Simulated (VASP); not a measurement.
# InGaAs2 (P-4m2) in VASP: single point with HSE06

Aim: the single point of InGaAs2 with HSE06.

All numbers are computed with VASP 6.6.1; they aren't measurements. Logs are shortened: lines on timing, memory, paths and dates and some standing lists are left out, and cuts for length are marked.

### 1 The cell of the first run

It takes space group P-4m2 (No. 115, tetragonal). Conventional cell: a = 4.156 Å, b = 4.156 Å, c = 5.914 Å, α = 90.00°, β = 90.00°, γ = 90.00°. Within 3.3 Å of Ga (site symmetry -4m2) lie 4 As at 2.48 Å. As (site symmetry 2mm) has 2 Ga at 2.48 Å and 2 In at 2.62 Å within 3.3 Å. In (site symmetry -4m2) has 4 As at 2.62 Å within 3.5 Å.

### 2 Single point, HSE06

The input, POSCAR:

```
InGaAs2
1.0
    4.1559802593      0.0000000000      0.0000000000
    0.0000000000      4.1559802593      0.0000000000
    0.0000000000      0.0000000000      5.9135166472
Ga As In
1 2 1
Direct
    0.0000000000      0.0000000000      0.0000000000
    0.0000000000      0.5000000000      0.2300713556
    0.5000000000      0.0000000000      0.7699286444
    0.5000000000      0.5000000000      0.5000000000
```

The input, INCAR.step1:

```
SYSTEM = InGaAs2
  PREC = Accurate
  ENCUT = 400
  EDIFF = 1E-5
  ISMEAR = -1
  SIGMA = 0.02
  LREAL = .False.
  LASPH = .True.
  NELM = 120
  ALGO = Normal
  ISIF = 2
  LWAVE = .True.
  LCHARG = .False.
  GGA = PE
  NBANDS = 26
  GGA_COMPAT = .False.
```

The input, INCAR.step2:

```
SYSTEM = InGaAs2
  PREC = Accurate
  ENCUT = 400
  EDIFF = 1E-6
  ISMEAR = -1
  SIGMA = 0.02
  LREAL = .False.
  LASPH = .True.
  NELM = 120
  ALGO = Normal
  ISIF = 2
  LWAVE = .False.
  LCHARG = .False.
  GGA = PE
  LHFCALC = .True.
  HFSCREEN = 0.2079
  PRECFOCK = Normal
  ISTART = 1
  NBANDS = 26
  GGA_COMPAT = .False.
```

The input, KPOINTS:

```
regular mesh
0
Gamma
  4 4 4
  0 0 0
```

Potentials or basis: VASP PAW PBE potentials, release 64 (Ga_d, As, In_d).

Launch:

```
$ cat potpaw_PBE.64/Ga_d/POTCAR potpaw_PBE.64/As/POTCAR potpaw_PBE.64/In_d/POTCAR > POTCAR
$ cp INCAR.step1 INCAR
$ mpirun -np 1 vasp_std > vasp.out
$ cp INCAR.step2 INCAR
$ mpirun -np 1 vasp_std > vasp.out
```

OUTCAR:

```text
SYSTEM = InGaAs2
   PREC = Accurate
   ENCUT = 400
   EDIFF = 1E-6
   ISMEAR = -1
   LREAL = .False.
   LASPH = .True.
   NELM = 120
   ISIF = 2
   GGA = PE
   LHFCALC = .True.
   HFSCREEN = 0.2079
   PRECFOCK = Normal
   ISTART = 1

 ion  position               nearest neighbor table
   1  0.000  0.000  0.000-   2 2.48   3 2.48   2 2.48   3 2.48
   2  0.000  0.500  0.230-   1 2.48   1 2.48   4 2.62   4 2.62
   3  0.500  0.000  0.770-   1 2.48   1 2.48   4 2.62   4 2.62
   4  0.500  0.500  0.500-   2 2.62   3 2.62   3 2.62   2 2.62

  LATTYP: Found a simple tetragonal cell.
 ALAT       =     4.1559802593
 C/A-ratio  =     1.4228933436

  Lattice vectors:

 A1 = (   4.1559802593,   0.0000000000,   0.0000000000)
 A2 = (   0.0000000000,   4.1559802593,   0.0000000000)
 A3 = (   0.0000000000,   0.0000000000,   5.9135166472)

Analysis of symmetry for initial positions (statically):
=====================================================================
 Subroutine PRICEL returns:
 Original cell was already a primitive cell.

 Routine SETGRP: Setting up the symmetry group for a
 simple tetragonal supercell.

 Subroutine GETGRP returns: Found  8 space group operations
 (whereof  8 operations were pure point group operations)
 out of a pool of 16 trial point group operations.

The static configuration has the point symmetry D_2d.

Analysis of symmetry for dynamics (positions and initial velocities):
=====================================================================
 Subroutine PRICEL returns:
 Original cell was already a primitive cell.

 Routine SETGRP: Setting up the symmetry group for a
 simple tetragonal supercell.

 Subroutine GETGRP returns: Found  8 space group operations
 (whereof  8 operations were pure point group operations)
 out of a pool of 16 trial point group operations.

The dynamic configuration has the point symmetry D_2d.

 Subroutine INISYM returns: Found  8 space group operations
 (whereof  8 operations are pure point group operations),
 and found     1 'primitive' translations

----------------------------------------------------------------------------------------

                                     Primitive cell

  volume of cell :     102.1393

[... 89 lines left out ...]
   IBRION =     -1    ionic relax: 0-MD 1-quasi-New 2-CG
   NFREE  =      0    steps in history (QN), initial steepest desc. (CG)
   ISIF   =      2    stress and relaxation
   ISYM   =      3    0-nonsym 1-usesym 2-fastsym
   POTIM  = 0.5000    time-step for ionic-motion
   TEBEG  =    0.0;   TEEND  =   0.0 temperature during run
   PSTRESS=    0.0 pullay stress
   NELECT =      36.0000    total number of electrons
   NUPDOWN=      -1.0000    fix difference up-down
   EMIN   =  10.00;   EMAX   =-10.00  energy-range for DOS
   EFERMI =   0.00;   METHOD = LEGACY
   ISMEAR =    -1;   SIGMA  =   0.02  broadening in eV -4-tet -1-fermi 0-gaus
   EFERMI_NEDOS =   21; number of points for ismear=-14 and -15
   IALGO  =     38    algorithm
   IMIX   =      1    mixing-type and parameters
     AMIX     =   0.40;   BMIX     =  1.00
     AMIX_MAG =   1.60;   BMIX_MAG =  1.00
  volume/ion in A,a.u.               =      25.53       172.32
  Fermi-wavevector in a.u.,A,eV,Ry     =   1.156409  2.185296 18.194818  1.337281
  Thomas-Fermi vector in A             =   2.293029
   LORBIT       =      0    0 simple, 1 ext, 2 COOP (PROOUT), +10 PAW based schemes
   GGA     = PE    functional components
   LHFCALC =     T    Hartree Fock is set to
   PRECFOCK=normal    Normal, Fast or Accurate (Low or Medium for compatibility)
   ENCUT4O =  -1.0   cutoff for four orbital integrals eV
   NKREDX  =     1    reduce k-point grid by
   NKREDY  =     1    reduce k-point grid by
   NKREDZ  =     1    reduce k-point grid by
   AEXX    =    0.2500 exact exchange contribution
   HFSCREEN=    0.2079 screening length (either q_TF or 0.3 A-1)
   HFSCREENC=   0.2079 screening length for correlation (either q_TF or 0.3 A-1)
   ENCUTFOCK=  -1.0 apply spherical cutoff to Coloumb kernel
   IVDW    =     0    specifies the selected vdW correction
   LEPSILON=     F    determine dielectric tensor
   LRPA    =     F    only Hartree local field effects (RPA)
 non-spin polarized calculation
  energy-cutoff  :      400.00
  volume of cell :      102.14
 maximum number of plane-waves:      1875
 NGX is ok and might be reduce to    28
  NGX = 24; NGY = 24; NGZ = 30

 number of electron      35.9999964 magnetization

 Free energy of the ion-electron system (eV)
  ---------------------------------------------------
  ext. energy  EPLUGINS =         0.00000000
  ---------------------------------------------------
  free energy    TOTEN  =       -18.91110596 eV

  energy without entropy =      -18.91110596  energy(sigma->0) =      -18.91110596

 E-fermi :   4.0598     XC(G=0):  -7.7019

 val. band max:        3.7269828583   @ k =   0.0000   0.0000   0.0000
 cond. band min:       4.3792120749   @ k =   0.0000   0.0000   0.0000
 fundamental gap:      0.6522292165
 Fermi energy:         4.0598336169

 k-point     1 :       0.0000    0.0000    0.0000
  band No.  band energies     occupation
      1     -13.7571      2.00000
      2     -13.7172      2.00000
      3     -13.7172      2.00000
      4     -13.6815      2.00000
      5     -13.6424      2.00000
      6     -12.4892      2.00000
[... 511 lines left out ...]
     25      10.3726      0.00000
     26      10.5989      0.00000

------------------------ aborting loop because EDIFF is reached ----------------------------------------

  FORCE on cell =-STRESS in cart. coord.  units (eV):
  Direction    XX          YY          ZZ          XY          YZ          ZX
  --------------------------------------------------------------------------------------
  -------------------------------------------------------------------------------------
  Total        0.1297602      0.1297602     -0.2998816      0.0000000      0.0000000     -0.0000000
  in kB        2.0354449      2.0354449     -4.7040032      0.0000000      0.0000000     -0.0000000
  external PRESSURE =      -0.2110378 kB  Pullay stress =       0.0000000 kB

 VOLUME and BASIS-vectors are now :
 -----------------------------------------------------------------------------
  energy-cutoff  :      400.00
  volume of cell :      102.14
      direct lattice vectors                 reciprocal lattice vectors
     4.155980259  0.000000000  0.000000000     0.240617120  0.000000000  0.000000000
     0.000000000  4.155980259  0.000000000     0.000000000  0.240617120  0.000000000
     0.000000000  0.000000000  5.913516647     0.000000000  0.000000000  0.169104115

 POSITION                                       TOTAL-FORCE (eV/Angst)
 -----------------------------------------------------------------------------------
      0.00000      0.00000      0.00000         0.000000      0.000000      0.000000
      0.00000      2.07799      1.36053         0.000000      0.000000      0.039702
      2.07799      0.00000      4.55299         0.000000     -0.000000     -0.039702
      2.07799      2.07799      2.95676         0.000000     -0.000000      0.000000
 -----------------------------------------------------------------------------------
    total drift:                               -0.000011      0.000003     -0.000012

  FREE ENERGIE OF THE ION-ELECTRON SYSTEM (eV)
  ---------------------------------------------------
  free  energy   TOTEN  =       -18.9111059642 eV

  energy  without entropy=      -18.9111059617  energy(sigma->0) =      -18.91110596
```

OSZICAR.step1:

```text
N       E                     dE             d eps       ncg     rms          rms(c)
DAV:   1     0.241360677425E+03    0.24136E+03   -0.14891E+04   954   0.151E+03
DAV:   2     0.102672471152E+02   -0.23109E+03   -0.22350E+03   980   0.350E+02
DAV:   3    -0.153616521413E+02   -0.25629E+02   -0.25292E+02  1192   0.119E+02
DAV:   4    -0.161950813850E+02   -0.83343E+00   -0.83117E+00  1088   0.232E+01
DAV:   5    -0.162215941613E+02   -0.26513E-01   -0.26504E-01  1348   0.394E+00    0.549E+00
DAV:   6    -0.158076751961E+02    0.41392E+00   -0.68830E-01  1324   0.113E+01    0.306E+00
DAV:   7    -0.157703863385E+02    0.37289E-01   -0.32545E-01  1424   0.350E+00    0.901E-01
DAV:   8    -0.157712708298E+02   -0.88449E-03   -0.35889E-02  1174   0.219E+00    0.321E-01
DAV:   9    -0.157721284234E+02   -0.85759E-03   -0.38199E-03  1238   0.856E-01    0.179E-01
DAV:  10    -0.157724742332E+02   -0.34581E-03   -0.60705E-04  1156   0.173E-01    0.921E-02
DAV:  11    -0.157725970255E+02   -0.12279E-03   -0.32245E-04  1032   0.166E-01    0.568E-02
DAV:  12    -0.157725958950E+02    0.11305E-05   -0.25669E-05   860   0.419E-02
   1 F= -.15772596E+02 E0= -.15772160E+02  d E =-.871748E-03
```

Wall time 65 min (1 thread of Intel Xeon Platinum 8259CL at 2.50GHz (Skylake/Cascade Lake), shared host); peak memory 0.33 GiB.

What came out:

| Item | Value |
| --- | --- |
| Free energy | -18.9111 eV |
| Pressure | 0.0 GPa |
| Largest force | 0.040 eV/Å |
| Band gap on the k mesh | 0.65 eV |

Forces on the atoms (eV/Å):
```
Ga   0.000  0.000  0.000
As   0.000  0.000  0.040
As   0.000  0.000 -0.040
In   0.000  0.000  0.000
```

Caveat: the PAW data sets were made with another functional, which shifts forces and pressure a little; spin-orbit coupling is left out, which moves the levels of the heavy elements.
